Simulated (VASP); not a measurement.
SiSeS, a slab with vacuum:

```
Si S Se
1.0
     3.39240    0.00000    0.00000
    -1.69620    2.93790    0.00000
     0.00000    0.00000   29.17166
Si S Se
1 1 1
Direct
  0.00000 0.00000 0.31020
  0.33333 0.66667 0.35447
  0.66667 0.33333 0.26089
```

Base run:

* Program: VASP 6.6.1
* Functional: PBE
* Potentials or basis: VASP PAW PBE potentials, release 64 (Si, S, Se)
* Cutoff: 520 eV
* k mesh: 6 × 6 × 1
* Occupations: gaussian, width 0.01 eV
* Spin: no spin polarisation

Its results: band gap on the k mesh 0.77 eV, indirect (least direct gap 1.45 eV); largest force 0.274 eV/Å.

Problem. The run is repeated on the same cell with these changes: functional from PBE to r2SCAN. What comes out?

Solution. Band gap on the k mesh 1.11 eV, indirect (least direct gap 1.80 eV); largest force 0.033 eV/Å.

r2SCAN gives the wider gap, since meta-GGAs in the generalised Kohn-Sham scheme recover part of the derivative discontinuity.

Caveats: the PAW data sets were made with another functional, which shifts forces and pressure a little (some runs).

A k mesh can miss the band edges.

Wall-clock times with 3 atoms in the input: PBE single point, 65 s; r2SCAN single point, 3.8 min. They ran on one MPI rank of Intel Xeon Platinum 8488C (Sapphire Rapids). Launch command: `mpirun -np 1 vasp_std > vasp.out`. Each time covers all that its run computed. The hosts were shared with other jobs.
